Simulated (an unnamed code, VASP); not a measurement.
Two plane-wave programs on Ge3Te2S

The input INCAR:

```
SYSTEM = Ge3Te2S
ALGO = Normal
EDIFF = 1E-7
EDIFFG = -0.01
ENCUT = 600
GGA = PE
IBRION = 2
ISIF = 3
ISMEAR = 0
LASPH = .TRUE.
LCHARG = .FALSE.
LREAL = .FALSE.
LWAVE = .FALSE.
NELM = 100
NSW = 100
PREC = Accurate
SIGMA = 0.02
```

KPOINTS

```
k-points
0
G
  6 6 6
  0 0 0
```

Contents of POSCAR:

```
Ge3Te2S
1.0
    6.3006096450      0.0000000000      0.0000000000
   -3.1503048225      5.4564880119      0.0000000000
    0.0000000000      0.0000000000      5.6913566534
Ge Te S
3 2 1
Direct
    0.0000000000      0.5000000000      0.9689151162
    0.5000000000      0.0000000000      0.9689151162
    0.5000000000      0.5000000000      0.9689151162
    0.6666666667      0.3333333333      0.6184349604
    0.3333333333      0.6666666667      0.6184349604
    0.0000000000      0.0000000000      0.0263796409
```

Input for the unnamed code:

```yaml
crystal:
  lattice:
    - [6.300609645, 0.0, 0.0]
    - [-3.1503048225, 5.4564880119, 0.0]
    - [0.0, 0.0, 5.6913566534]
  atoms:
    - { symbol: Ge, position: [0.0, 0.5, 0.9689151162] }
    - { symbol: Ge, position: [0.5, 0.0, 0.9689151162] }
    - { symbol: Ge, position: [0.5, 0.5, 0.9689151162] }
    - { symbol: Te, position: [0.6666666667, 0.3333333333, 0.6184349604] }
    - { symbol: Te, position: [0.3333333333, 0.6666666667, 0.6184349604] }
    - { symbol: S, position: [0.0, 0.0, 0.0263796409] }
basis:
  ecutwfc: 420
kpoints:
  mp_grid: { grid: [6, 6, 6] }
hamiltonian:
  xc: pbe
scf:
  occupations: { method: gaussian, width: 0.02 }
output:
  forces: true
  stress: true
  eigenvalues: true
relax:
  adjacent_minimum: "off"
  f_tol: 0.01
  max_steps: 80
  cell: { stress_tol: 0.05 }
```

Change from the starting cell: species swapped into the NaSn2Pd3 type (P6mm, No. 183).

Alike in both runs: task relaxation of cell and atoms; functional PBE; k mesh 6 × 6 × 6; occupations gaussian, width 0.02 eV; no spin polarisation.

```csv
,VASP,unnamed code
version,VASP 6.6.1,unnamed code
potentials or method,"VASP PAW PBE potentials, release 64 (Ge_d, Te, S)","scalar-relativistic, plane waves, PAW"
plane-wave cutoff (eV),600,420
valence electrons in the cell,60,80
```

|  | VASP | unnamed code | unnamed code less VASP |
| --- | --- | --- | --- |
| gap on the k mesh at the Fermi level, each at its own relaxed structure (eV) | 0.33 | 0.34 | +0.008 |
| relaxed volume (Å³/atom) | 32.63 | 32.61 | -0.021 |
| relaxed length of the cell vector where the two differ most in proportion (Å) | 5.695 | 5.691 | -0.0032 |

VASP's potentials hold 60 valence electrons a cell and the unnamed code's 80, so a difference there can come from the potentials and not from the codes.

Neither program's run includes spin-orbit coupling.

How long it took:

|  | unnamed code | VASP |
| --- | --- | --- |
| wall time | 46 s | not given |
| run on | 1 thread | 1 core |
| processor | Intel Xeon at 2.7 GHz | Intel Xeon 8259CL |
| launch command | `dft run input.yaml --threads 1 --pin off --max-ram 2560MiB --backend cpu --events-out ev --progress --plain --runs-dir out` | `mpirun -np 1 vasp_std > vasp.out` |

Each run was timed once on a shared host, so it is rough. The unnamed code's time covers its whole relaxation, of 2 steps. The unnamed code was a development build. These times show the scale of the cost.
